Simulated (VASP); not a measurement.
Set up this calculation in VASP 6.6.1, as the native input.

* Task: single point
* Functional: PBE
* Potentials or basis: VASP PAW PBE potentials, release 64 (Ta_pv, Se)
* Cutoff: 400 eV
* k mesh: 2 × 2 × 2
* Occupations: gaussian, width 0.1 eV
* Spin: no spin polarisation
* Dipole correction: no
* Further INCAR settings: ALGO = Normal; EDIFF = 1e-06; NBANDS = 124

The structure of Ta15Se8 (a cell with a defect) lies in POSCAR:

```
Ta15Se8
1.0
    6.7181240000      0.0000000000      0.0000000000
    0.0000000000      6.7181240000      0.0000000000
    0.0000000000      0.0000000000      9.7855690000
Ta Se
15 8
Direct
    0.1221346912      0.1287454653      0.7520850346
    0.3831544342      0.3731424130      0.2400216073
    0.3780428882      0.3849663984      0.9223405404
    0.1218072188      0.6331569647      0.7619412831
    0.3825314924      0.8683491106      0.2567076069
    0.1224108099      0.6226172664      0.0759550109
    0.2053500352      1.0455301212      1.0226092116
    0.6177233406      0.1290730865      0.7619412831
    0.8828975172      0.3679838300      0.2399165547
    0.6282628901      0.1284696442      0.0759549087
    0.8768251375      0.3740553166      0.9263796515
    0.6185403842      0.6323400699      0.7579432530
    0.8777386366      0.8677266153      0.2400221183
    0.6157845553      0.6350957499      0.0741349839
    0.8659139069      0.8728374171      0.9223406426
    0.1270281704      0.1238522838      0.3618047147
    0.3710707037      0.3835201613      0.6344435362
    0.1271919066      0.6182795971      0.3650512300
    0.3712633170      0.8796166906      0.6358737034
    0.6326010059      0.1236882499      0.3650509235
    0.8689507666      0.3819293898      0.6335450703
    0.6344856094      0.6163951425      0.3704403903
    0.8673596974      0.8798098993      0.6344435362
```

The input as run:

INCAR

```
ALGO = Normal
EDIFF = 1E-6
ENCUT = 400
GGA = PE
GGA_COMPAT = False
ISIF = 2
ISMEAR = 0
LASPH = True
LCHARG = False
LREAL = False
LWAVE = False
NBANDS = 124
NELM = 120
PREC = Accurate
SIGMA = 0.1
```

KPOINTS

```
k-points
0
Gamma
  2 2 2
```

Potentials or basis: VASP PAW PBE potentials, release 64 (Ta_pv, Se).

Launch:

```bash
$ cat potpaw_PBE.64/Ta_pv/POTCAR potpaw_PBE.64/Se/POTCAR > POTCAR
$ mpirun -np 1 vasp_std > vasp.out
```

Results of the run:

```
Pressure               : 3.4 GPa
Largest force          : 0.119 eV/Å
Band gap on the k mesh : zero (an odd number of electrons rules out a gap without spin polarisation)
```

Caveat: the k points lie up to 0.47 Å⁻¹ apart, too coarse for converged energies and pressures of a metal; spin-orbit coupling is left out, which moves the levels of the heavy elements.

Wall time 15 min on 1 thread of Oxide Virtual Turin-like Processor, with other jobs on the host, peak memory 0.41 GiB.
